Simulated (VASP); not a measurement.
**CdF2: single point with PBE**

The system is CdF2, a slab with vacuum.

```xyz
3
Lattice="3.5042 0.0000 0.0000 -1.7521 3.0347 0.0000 0.0000 0.0000 28.2548" Properties=species:S:1:pos:R:3 pbc="T T T"
Cd    0.0000    0.0000    9.0000
F     0.0000    2.0231    9.9786
F     1.7521    1.0116    8.0214
```

```yaml
Program: VASP 6.6.1
Task: single point
Functional: PBE
Potentials_or_basis: VASP PAW PBE potentials, release 64 (Cd, F)
Cutoff: 520 eV
k_mesh: 12 × 12 × 1
Occupations: gaussian, width 0.01 eV
Spin: no spin polarisation
Dipole_correction: yes
Further_INCAR_settings: ALGO = Normal; EDIFF = 1e-06; NBANDS = 20
```

* Largest force: 0.371 eV/Å
* Band gap on the k mesh: 3.91 eV, direct

Forces in eV/Å, atoms in the order of the input:
```
Cd   0.000  0.000  0.000
F    0.000  0.000  0.371
F    0.000  0.000 -0.371
```

Levels at points of the mesh, in eV from the valence-band top:
```csv
k point,band 11,band 12,band 13,band 14,band 15,band 16
"(0.00, 0.00, 0.00)",-0.97,0.00,0.00,3.91,7.21,8.54
"(0.50, 0.00, 0.00)",-1.16,-0.38,-0.04,7.61,9.41,10.50
```

Wall time 3.8 min on 1 thread of Oxide Virtual Turin-like Processor, on a shared host, peak memory 0.42 GiB.
